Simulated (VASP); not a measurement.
The system is TaRu2.

```
CELL_PARAMETERS angstrom
4.80320 0.00000 0.00000
-2.40160 4.15969 0.00000
0.00000 0.00000 4.35438
ATOMIC_POSITIONS crystal
Ta 0.33333 0.66667 0.00000
Ta 0.66667 0.33333 0.00000
Ru 0.00000 0.00000 0.00000
Ru 0.66667 0.66667 0.50000
Ru 0.33333 0.00000 0.50000
Ru 0.00000 0.33333 0.50000
```

| Item | Value |
| --- | --- |
| Program | VASP 6.6.1 |
| Task | relaxation of cell and atoms |
| Functional | PBE |
| Potentials or basis | VASP PAW PBE potentials, release 64 (Ta_pv, Ru_pv) |
| Cutoff | 600 eV |
| k mesh | 6 × 6 × 4 |
| Occupations | gaussian, width 0.1 eV |
| Spin | no spin polarisation |

At the start: pressure 14.1 GPa; volume 14.50 Å³/atom.

Q: How do energy, volume and symmetry change on relaxing?

A: Over 7 steps the energy falls by 38.7 meV/atom and the volume is 15.24 Å³/atom (+5.1 %); space group P-62m (No. 189, to 0.1 Å) before and after.

The path:
| step | energy change (eV) | largest force (eV/Å) | pressure (GPa) | volume (Å³) |
| --- | --- | --- | --- | --- |
| 1 | 0.0000 | 0.7283 | 14.11 | 87.00 |
| 2 | 0.9052 | 0.0962 | -25.28 | 104.08 |
| 3 | -0.2047 | 0.4660 | -1.24 | 91.77 |
| 4 | -0.2052 | 0.4760 | -0.61 | 91.55 |
| 5 | -0.2275 | 0.1744 | -0.01 | 91.36 |
| 6 | -0.2282 | 0.1103 | 0.14 | 91.32 |
| 7 | -0.2324 | 0.0087 | -0.28 | 91.43 |

Final structure:
```yaml
crystal:
  lattice:
    - [4.89586, 0.00000, 0.00000]
    - [-2.44793, 4.23994, 0.00000]
    - [0.00000, 0.00000, 4.40457]
  atoms:
    - { symbol: Ta, position: [0.33333, 0.66667, 0.00000] }
    - { symbol: Ta, position: [0.66667, 0.33333, 0.00000] }
    - { symbol: Ru, position: [0.00000, 0.00000, 0.00000] }
    - { symbol: Ru, position: [0.67591, 0.67591, 0.50000] }
    - { symbol: Ru, position: [0.32409, 0.00000, 0.50000] }
    - { symbol: Ru, position: [0.00000, 0.32409, 0.50000] }
```

Caveat: the k points lie up to 0.36 Å⁻¹ apart in the final cell.

Timing: the PBE cell relaxation behind this (6 atoms in its input) took 15 min on one MPI rank of virtual AMD Turin. The command was `mpirun -np 1 vasp_std > vasp.out`. The host was shared with other jobs.
